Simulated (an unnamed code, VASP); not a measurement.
One calculation of GaP, two programs

```xyz
4
Lattice="4.0971 0.0000 0.0000 0.0000 4.0971 0.0000 0.0000 0.0000 4.6584" Properties=species:S:1:pos:R:3 pbc="T T T"
Ga    2.0485    2.0485    0.0000
Ga    0.0000    0.0000    0.0000
P     2.0485    0.0000    1.4085
P     0.0000    2.0485    3.2499
```

Alike in both runs: functional PBE; k mesh 6 × 6 × 6; occupations gaussian, width 0.1 eV; no spin polarisation.

The unnamed code relaxed the structure, and its values are those at the end. VASP's run is a single point on that final structure, the one shown.

|  | VASP | unnamed code |
| --- | --- | --- |
| version | VASP 6.6.1 | unnamed code |
| potentials or method | VASP PAW PBE potentials, release 64 (Ga_d, P), cutoff 520 eV | scalar-relativistic, plane waves, PAW |
| valence electrons in the cell | 36 | 36 |

```csv
,VASP,unnamed code,unnamed code less VASP
gap on the k mesh at the Fermi level (eV),none,none,-
pressure (GPa),0.3,0.3,+0.01
```

A gap of «none» marks a metal or a gap that the smearing closes. With one functional, cell and mesh, what is left measures potentials, basis and numerics.

How long it took:

- unnamed code: 22 s of wall time on 1 thread of an Intel Xeon 6975P-C (Granite Rapids), started by `dft run input.yaml --threads 1 --pin off --max-ram 2560MiB --backend cpu --events-out ev --progress --plain --runs-dir out`.

Each time is that of a single run on a shared host, so it is rough. The unnamed code's time covers its whole relaxation, of 7 steps. The unnamed code was a development build. These times show the scale of the cost.
